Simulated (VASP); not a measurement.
# HfN (P6/mmm) in VASP: notebook

Runs on HfN. Level: PBE. Tasks: single point, relaxation of cell and atoms.

All numbers are computed with VASP 6.6.1; they aren't measurements. Logs are shortened: lines on timing, memory, paths and dates and some standing lists are left out, and cuts for length are marked.

**1. The cell of the first run**

It takes space group P6/mmm (No. 191, hexagonal). Conventional cell: a = 3.115 Å, b = 3.115 Å, c = 3.405 Å, α = 90.00°, β = 90.00°, γ = 120.00°. Within 2.3 Å of Hf (site symmetry 6/mmm) lie 2 N at 1.70 Å. N (site symmetry 6/mmm) has 2 Hf at 1.70 Å within 2.3 Å.

The cell was generated, and may not be a known phase.

**2. Single point, PBE**

File INCAR:

```
  PREC = Accurate
  ENCUT = 600
  EDIFF = 1E-6
  ISMEAR = 0
  SIGMA = 0.1
  LREAL = False
  LASPH = True
  NELM = 120
  ALGO = Normal
  ISIF = 2
  LWAVE = False
  LCHARG = False
  GGA = PE
  NBANDS = 14
  GGA_COMPAT = False
```

File KPOINTS:

```
Automatic mesh
0
Gamma
  6 6 6
```

File POSCAR:

```
HfN
1.0
    3.1145833100      0.0000000000      0.0000000000
   -1.5572916500      2.6973082700      0.0000000000
    0.0000000000      0.0000000000      3.4052323800
Hf N
1 1
Direct
    0.0000000000      0.0000000000      0.5000000000
    0.0000000000      0.0000000000      0.0000000000
```

Potentials or basis: VASP PAW PBE potentials, release 64 (Hf_pv, N).

Command:

```
$ cat potpaw_PBE.64/Hf_pv/POTCAR potpaw_PBE.64/N/POTCAR > POTCAR
$ mpirun -np 1 vasp_std > vasp.out
```

OUTCAR:

```text
PREC = Accurate
   ENCUT = 600
   EDIFF = 1E-6
   ISMEAR = 0
   LREAL = False
   LASPH = True
   NELM = 120
   ISIF = 2
   GGA = PE

 ion  position               nearest neighbor table
   1  0.000  0.000  0.500-   2 1.70   2 1.70
   2  0.000  0.000  0.000-   1 1.70   1 1.70

  LATTYP: Found a hexagonal cell.
 ALAT       =     3.1145833100
 C/A-ratio  =     1.0933187656

  Lattice vectors:

 A1 = (   3.1145833100,   0.0000000000,   0.0000000000)
 A2 = (  -1.5572916500,   2.6973082700,   0.0000000000)
 A3 = (   0.0000000000,   0.0000000000,   3.4052323800)

Analysis of symmetry for initial positions (statically):
=====================================================================
 Subroutine PRICEL returns:
 Original cell was already a primitive cell.

 Routine SETGRP: Setting up the symmetry group for a
 hexagonal supercell.

 Subroutine GETGRP returns: Found 24 space group operations
 (whereof 24 operations were pure point group operations)
 out of a pool of 24 trial point group operations.

The static configuration has the point symmetry D_6h.

Analysis of symmetry for dynamics (positions and initial velocities):
=====================================================================
 Subroutine PRICEL returns:
 Original cell was already a primitive cell.

 Routine SETGRP: Setting up the symmetry group for a
 hexagonal supercell.

 Subroutine GETGRP returns: Found 24 space group operations
 (whereof 24 operations were pure point group operations)
 out of a pool of 24 trial point group operations.

The dynamic configuration has the point symmetry D_6h.

 Subroutine INISYM returns: Found 24 space group operations
 (whereof 24 operations are pure point group operations),
 and found     1 'primitive' translations

----------------------------------------------------------------------------------------

                                     Primitive cell

  volume of cell :      28.6073

  direct lattice vectors                    reciprocal lattice vectors
     3.114583310  0.000000000  0.000000000     0.321070237  0.185369987  0.000000000
    -1.557291650  2.697308270  0.000000000     0.000000000  0.370739975  0.000000000
     0.000000000  0.000000000  3.405232380     0.000000000  0.000000000  0.293665715

  length of vectors
     3.114583310  3.114583309  3.405232380     0.370739975  0.370739975  0.293665715

  position of ions in fractional coordinates (direct lattice)
[... 88 lines left out ...]
   TEBEG  =    0.0;   TEEND  =   0.0 temperature during run
   PSTRESS=    0.0 pullay stress
   NELECT =      15.0000    total number of electrons
   NUPDOWN=      -1.0000    fix difference up-down
   EMIN   =  10.00;   EMAX   =-10.00  energy-range for DOS
   EFERMI =   0.00;   METHOD = LEGACY
   ISMEAR =     0;   SIGMA  =   0.10  broadening in eV -4-tet -1-fermi 0-gaus
   EFERMI_NEDOS =   21; number of points for ismear=-14 and -15
   IALGO  =     38    algorithm
   IMIX   =      4    mixing-type and parameters
     AMIX     =   0.40;   BMIX     =  1.00
     AMIX_MAG =   1.60;   BMIX_MAG =  1.00
  volume/ion in A,a.u.               =      14.30        96.53
  Fermi-wavevector in a.u.,A,eV,Ry     =   1.320118  2.494662 23.711037  1.742712
  Thomas-Fermi vector in A             =   2.449967
   LORBIT       =      0    0 simple, 1 ext, 2 COOP (PROOUT), +10 PAW based schemes
   GGA     = PE    functional components
   LHFCALC =     F    Hartree Fock is set to
   AEXX    =    0.0000 exact exchange contribution
   IVDW    =     0    specifies the selected vdW correction
   LEPSILON=     F    determine dielectric tensor
   LRPA    =     F    only Hartree local field effects (RPA)
 non-spin polarized calculation
 Gauss-broadening in eV      SIGMA  =   0.10
  energy-cutoff  :      600.00
  volume of cell :       28.61
 maximum number of plane-waves:       974
 NGX is ok and might be reduce to    28

 number of electron      15.0000000 magnetization

 Free energy of the ion-electron system (eV)
  ---------------------------------------------------
  ext. energy  EPLUGINS =         0.00000000
  ---------------------------------------------------
  free energy    TOTEN  =       -14.26591134 eV

  energy without entropy =      -14.25970888  energy(sigma->0) =      -14.26281011

 E-fermi :   4.7583     XC(G=0): -11.2559

 val. band max:        4.7333625372   @ k =   0.1667   0.0000   0.1667
 cond. band min:       4.8460764764   @ k =   0.3333   0.3333   0.1667
 fundamental gap:      0.1127139392
 Fermi energy:         4.7582937059

 k-point     1 :       0.0000    0.0000    0.0000
  band No.  band energies     occupation
      1     -26.6927      2.00000
      2     -24.9633      2.00000
      3     -24.9633      2.00000
      4     -11.5908      2.00000
      5      -0.0594      2.00000
      6       3.6295      2.00000
      7       3.6295      2.00000
      8       6.5163      0.00000
      9       6.5163      0.00000
     10       6.8223      0.00000
     11       9.3211      0.00000
     12       9.3211      0.00000
     13      14.6635      0.00000
     14      16.5410      0.00000
[... 377 lines left out ...]
      1     -27.1335      2.00000
      2     -25.4679      2.00000
      3     -25.0453      2.00000
      4      -5.8299      2.00000
      5      -2.4056      2.00000
      6      -1.3614      2.00000
      7       0.5468      2.00000
      8       3.0847      2.00000
      9       6.3694      0.00000
     10       9.9568      0.00000
     11      12.5066      0.00000
     12      14.0517      0.00000
     13      15.1870      0.00000
     14      17.5865      0.00000

 [... further k-points ...]

------------------------ aborting loop because EDIFF is reached ----------------------------------------

  FORCE on cell =-STRESS in cart. coord.  units (eV):
  Direction    XX          YY          ZZ          XY          YZ          ZX
  --------------------------------------------------------------------------------------
  -------------------------------------------------------------------------------------
  Total        3.1709689      3.1709689     33.8871442      0.0000000     -0.0000000      0.0000000
  in kB      177.5927681    177.5927683   1897.8778752      0.0000003     -0.0000000      0.0000000
  external PRESSURE =     751.0211372 kB  Pullay stress =       0.0000000 kB

 VOLUME and BASIS-vectors are now :
 -----------------------------------------------------------------------------
  energy-cutoff  :      600.00
  volume of cell :       28.61
      direct lattice vectors                 reciprocal lattice vectors
     3.114583310  0.000000000  0.000000000     0.321070237  0.185369987  0.000000000
    -1.557291650  2.697308270  0.000000000     0.000000000  0.370739975  0.000000000
     0.000000000  0.000000000  3.405232380     0.000000000  0.000000000  0.293665715

 POSITION                                       TOTAL-FORCE (eV/Angst)
 -----------------------------------------------------------------------------------
      0.00000      0.00000      1.70262        -0.000000      0.000000      0.000000
      0.00000      0.00000      0.00000         0.000000      0.000000      0.000000
 -----------------------------------------------------------------------------------
    total drift:                               -0.000000     -0.000000      0.000000

  FREE ENERGIE OF THE ION-ELECTRON SYSTEM (eV)
  ---------------------------------------------------
  free  energy   TOTEN  =       -14.2659113434 eV

  energy  without entropy=      -14.2597088815  energy(sigma->0) =      -14.26281011
```

OSZICAR:

```text
N       E                     dE             d eps       ncg     rms          rms(c)
DAV:   1     0.471564749997E+02    0.47156E+02   -0.85384E+03   784   0.111E+03
DAV:   2    -0.165714744873E+02   -0.63728E+02   -0.55579E+02  1044   0.255E+02
DAV:   3    -0.191172093438E+02   -0.25457E+01   -0.25196E+01   958   0.411E+01
DAV:   4    -0.191332403781E+02   -0.16031E-01   -0.16029E-01   942   0.349E+00
DAV:   5    -0.191334591060E+02   -0.21873E-03   -0.21872E-03   990   0.340E-01    0.133E+02
DAV:   6    -0.152828021466E+02    0.38507E+01   -0.31656E+01   932   0.355E+01    0.297E+01
DAV:   7    -0.143868415845E+02    0.89596E+00   -0.43301E+00   910   0.151E+01    0.249E+01
DAV:   8    -0.142728687847E+02    0.11397E+00   -0.28835E-01   918   0.434E+00    0.569E+00
DAV:   9    -0.142661502871E+02    0.67185E-02   -0.44397E-02   988   0.162E+00    0.153E+00
DAV:  10    -0.142661422759E+02    0.80112E-05   -0.25179E-03   952   0.448E-01    0.406E-01
DAV:  11    -0.142659162838E+02    0.22599E-03   -0.74039E-04   922   0.182E-01    0.499E-02
DAV:  12    -0.142659140557E+02    0.22281E-05   -0.85352E-05   946   0.666E-02    0.425E-02
DAV:  13    -0.142659110398E+02    0.30159E-05   -0.20074E-05   970   0.327E-02    0.201E-02
DAV:  14    -0.142659113434E+02   -0.30365E-06   -0.79883E-07   620   0.686E-03
   1 F= -.14265911E+02 E0= -.14262810E+02  d E =-.620246E-02
```

Run time: 15 s. Hardware: 1 thread of Intel Xeon 8481C, shared host; peak memory 0.16 GiB.

What came out:

- Free energy: -14.2659 eV
- Pressure: 75.1 GPa
- Band gap on the k mesh: zero (an odd number of electrons rules out a gap without spin polarisation)

Stress tensor (GPa, compression positive):
```
 17.76   0.00   0.00
  0.00  17.76   0.00
  0.00   0.00 189.79
```

Caveat: the k points lie up to 0.39 Å⁻¹ apart, too coarse for converged energies and pressures of a metal; spin-orbit coupling is left out, which moves the levels of the heavy elements; an odd number of electrons without spin polarisation forces a metal; a magnetic or distorted state may lie lower.

**3. Relaxation of cell and atoms, PBE**

File INCAR:

```
PREC = Accurate
ENCUT = 600
EDIFF = 1E-7
ISMEAR = 0
SIGMA = 0.1
LREAL = False
LASPH = True
NELM = 120
ALGO = Normal
ISIF = 3
LWAVE = False
LCHARG = False
GGA = PE
IBRION = 2
NSW = 90
EDIFFG = -0.04
GGA_COMPAT = False
NELMIN = 4
```

KPOINTS is that of step 2.

POSCAR is that of step 2.

Potentials or basis: VASP PAW PBE potentials, release 64 (Hf_pv, N).

Command:

```
$ cat potpaw_PBE.64/Hf_pv/POTCAR potpaw_PBE.64/N/POTCAR > POTCAR
$ mpirun -np 1 vasp_std > vasp.out
```

OUTCAR:

```text
PREC = Accurate
   ENCUT = 600
   EDIFF = 1E-7
   ISMEAR = 0
   LREAL = False
   LASPH = True
   NELM = 120
   ISIF = 3
   GGA = PE
   IBRION = 2
   NSW = 90
   EDIFFG = -0.04
   NELMIN = 4

 ion  position               nearest neighbor table
   1  0.000  0.000  0.500-   2 1.70   2 1.70
   2  0.000  0.000  0.000-   1 1.70   1 1.70

  LATTYP: Found a hexagonal cell.
 ALAT       =     3.1145833100
 C/A-ratio  =     1.0933187656

  Lattice vectors:

 A1 = (   3.1145833100,   0.0000000000,   0.0000000000)
 A2 = (  -1.5572916500,   2.6973082700,   0.0000000000)
 A3 = (   0.0000000000,   0.0000000000,   3.4052323800)

Analysis of symmetry for initial positions (statically):
=====================================================================
 Subroutine PRICEL returns:
 Original cell was already a primitive cell.
[... 1300 lines left out ...]
      2     -27.9907      2.00000
      3     -27.8837      2.00000
      4      -9.1500      2.00000
      5      -2.1172      2.00000
      6      -0.8507      2.00000
      7       0.8393      2.00000
      8       1.0410      2.00000
      9       3.4537      0.00000
     10       6.7076      0.00000
     11       8.0595      0.00000

 [... further k-points ...]

[... ionic steps 4 to 10 ...]

--------------------------------------- Ionic step       11  -------------------------------------------

 number of electron      15.0000000 magnetization

------------------------ aborting loop because EDIFF is reached ----------------------------------------
[... 67 lines left out ...]
--------------------------------------- Ionic step       13  -------------------------------------------

 number of electron      15.0000000 magnetization

 Free energy of the ion-electron system (eV)
  ---------------------------------------------------
  ext. energy  EPLUGINS =         0.00000000
  ---------------------------------------------------
  free energy    TOTEN  =       -17.10335734 eV

  energy without entropy =      -17.09599235  energy(sigma->0) =      -17.09967485

 E-fermi :   1.7280     XC(G=0):  -9.7834

 val. band max:        1.7089517119   @ k =   0.5000   0.0000   0.0000
 cond. band min:       1.7351214047   @ k =   0.0000   0.0000   0.0000
 fundamental gap:      0.0261696928
 Fermi energy:         1.7280373291
[... 365 lines left out ...]
  FREE ENERGIE OF THE ION-ELECTRON SYSTEM (eV)
  ---------------------------------------------------
  free  energy   TOTEN  =       -17.1033573407 eV

  energy  without entropy=      -17.0959923530  energy(sigma->0) =      -17.09967485

 reached required accuracy - stopping structural energy minimisation
```

CONTCAR:

```text
HfN
   1.00000000000000
     3.4143706625639738    0.0000000005852621   -0.0000000000000000
    -1.7071853252938709    2.9569317331608005    0.0000000000000000
     0.0000000000000000    0.0000000000000000    3.9656656837053026
  Hf              N
     1     1
Direct
     0.0000000000000000    1.0000000000000000    0.5000000000000000
     1.0000000000000000    0.0000000000000000    1.0000000000000000

  0.00000000E+00  0.00000000E+00  0.00000000E+00
  0.00000000E+00  0.00000000E+00  0.00000000E+00
```

Run time: 2.2 min. Hardware: 1 thread of Intel Xeon 8481C, shared host; peak memory 0.18 GiB.

What came out:

| Quantity | Value |
| --- | --- |
| Free energy | -17.1034 eV |
| Relaxed volume | 20.02 Å³/atom |
| Relaxed cell | a = 3.414 Å, b = 3.414 Å, c = 3.966 Å, α = 90.00°, β = 90.00°, γ = 120.00° |
| Space group after relaxing (to 0.1 Å) | P6/mmm (No. 191) |
| Pressure after relaxing | 0.3 GPa |
| Band gap on the k mesh | zero (an odd number of electrons rules out a gap without spin polarisation) |

Final structure:
```
CELL_PARAMETERS angstrom
3.41437 0.00000 0.00000
-1.70719 2.95693 0.00000
0.00000 0.00000 3.96567
ATOMIC_POSITIONS crystal
Hf 0.00000 0.00000 0.50000
N 0.00000 0.00000 0.00000
```

Caveat: the k points lie up to 0.35 Å⁻¹ apart in the final cell, too coarse for converged energies and pressures of a metal; the volume moved by over 15 % at a fixed basis, so the end points are rough; spin-orbit coupling is left out, which moves the levels of the heavy elements; an odd number of electrons without spin polarisation forces a metal; a magnetic or distorted state may lie lower.

**4. Single point, PBE**

This run uses another cell than the first one, of 20.22 Å³/atom.

File INCAR:

```
SYSTEM = HfN
PREC = Accurate ; ENCUT = 600
EDIFF = 1E-6 ; ISMEAR = 0
SIGMA = 0.1 ; LREAL = .False.
LASPH = .True. ; NELM = 120
ALGO = Normal ; ISIF = 2
LWAVE = .False. ; LCHARG = .True.
GGA = PE ; LELF = .True.
LVHAR = .True. ; NBANDS = 14
GGA_COMPAT = .False.
```

File KPOINTS:

```
Automatic mesh
0
Gamma
  6 6 6
  0 0 0
```

File POSCAR:

```
HfN
1.0
    3.4303216692     -0.0000000032      0.0000000000
   -1.7151608319      2.9707457103      0.0000000000
    0.0000000000      0.0000000000      3.9674734634
Hf N
1 1
Direct
    0.0000000000      0.0000000000      0.5000000000
    0.0000000000      0.0000000000      0.0000000000
```

Command:

```
$ cat potpaw_PBE.64/Hf_pv/POTCAR potpaw_PBE.64/N/POTCAR > POTCAR
$ mpirun -np 1 vasp_std > vasp.out
```

Run time: 30 s. Hardware: 1 thread of Intel Xeon 8481C, shared host; peak memory 0.17 GiB.

It converged, with:

| Item | Value |
| --- | --- |
| Free energy | -17.1129 eV |
| Pressure | -0.1 GPa |
| Band gap on the k mesh | zero (an odd number of electrons rules out a gap without spin polarisation) |

Levels at points of the mesh, in eV from the Fermi level:
| k point | band 6 | band 7 | band 8 | band 9 | band 10 | band 11 |
| --- | --- | --- | --- | --- | --- | --- |
| (0.00, 0.00, 0.00) | 0.01 | 0.41 | 0.41 | 1.99 | 1.99 | 4.37 |
| (0.50, 0.00, 0.00) | -1.04 | -0.03 | 0.43 | 1.67 | 3.81 | 4.25 |
| (0.00, 0.00, 0.50) | -2.83 | -1.01 | -1.01 | 2.12 | 2.12 | 5.23 |
| (0.50, 0.00, 0.50) | -3.40 | -1.49 | -0.78 | 2.74 | 5.40 | 6.28 |

Caveat: spin-orbit coupling is left out, which moves the levels of the heavy elements; an odd number of electrons without spin polarisation forces a metal; a magnetic or distorted state may lie lower.

**5. Summary**

| task | cell | gap on the mesh (eV) | pressure (GPa) |
| --- | --- | --- | --- |
| single point | a = 3.115, b = 3.115, c = 3.405 Å, angles 90.0, 90.0, 120.0°, 2 atoms | none | 75.1 |
| relaxation of cell and atoms | relaxed from a = 3.115, b = 3.115, c = 3.405 Å, angles 90.0, 90.0, 120.0°, 2 atoms | none | 0.3 |
| single point | a = 3.430, b = 3.430, c = 3.967 Å, angles 90.0, 90.0, 120.0°, 2 atoms | none | -0.1 |

Alike in all rows: level PBE; potentials or basis VASP PAW PBE potentials, release 64 (Hf_pv, N); no spin polarisation; k mesh 6 × 6 × 6; cutoff (eV) 600; smearing gaussian 0.1 eV.

Caveats: some runs use coarse meshes; spin-orbit coupling is left out, which moves the levels of the heavy elements; an odd number of electrons without spin polarisation forces a metal; a magnetic or distorted state may lie lower; the volume moved by over 15 % at a fixed basis, so the end points are rough (at least some runs).

Absolute energies hang on the potentials; compare differences alone.

The gap in the log of VASP goes by the Fermi energy; the results here count the filled bands.